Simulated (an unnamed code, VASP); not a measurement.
Two plane-wave programs on MnPt2

```xyz
3
Lattice="2.8584 0.0000 0.0000 -1.4292 2.4755 0.0000 0.0000 0.0000 6.5325" Properties=species:S:1:pos:R:3 pbc="T T T"
Pt    1.4292    0.8252    2.0656
Pt    0.0000    1.6503    4.4669
Mn    0.0000    0.0000    0.0000
```

Alike in both runs: task single point; functional PBEsol; k mesh 9 × 9 × 4; occupations fermi-dirac, width 0.05 eV; collinear spin; fixed moment 2 μB.

```csv
,VASP,unnamed code
version,VASP 6.6.1,unnamed code
potentials or method,"VASP PAW PBE potentials, release 64 (Pt, Mn_pv)",unnamed-code PAW
plane-wave cutoff (eV),520,420
valence electrons in the cell,33,51
```

```csv
,VASP,unnamed code,unnamed code less VASP
pressure (GPa),-19.5,-19.4,+0.08
"traceless stress, the component that is largest in VASP (GPa)",4.75,4.73,-0.021
rms of the force components (eV/Å),0.073,0.080,+0.0065
net moment per atom (μB),0.67,0.67,0.000
size of the moment on the site where the two differ most (μB),0.21,0.17,-0.033
```

VASP's potentials were made for PBE, not for PBEsol. Site moments also hang on the region over which each program counts them. Atom by atom the forces differ by 0.006 eV/Å (rms over components). With one functional, cell and mesh, what is left measures potentials, basis and numerics. VASP's potentials hold 33 valence electrons a cell and the unnamed code's 51, so a difference there can come from the potentials and not from the codes.

Spin-orbit coupling is off throughout.

How long it took:

- unnamed code: 10 s of wall time on 2 threads of an Intel Xeon at 2.5 GHz (Skylake/Cascade Lake), started by `dft run input.yaml --threads 2 --pin off --max-ram 5632MiB --backend cpu --events-out ev --progress --plain --runs-dir out`.

Each run was timed once on a shared host, so it is rough. A run may also have computed things that aren't shown. The unnamed code was a development build. These times show the scale of the cost.
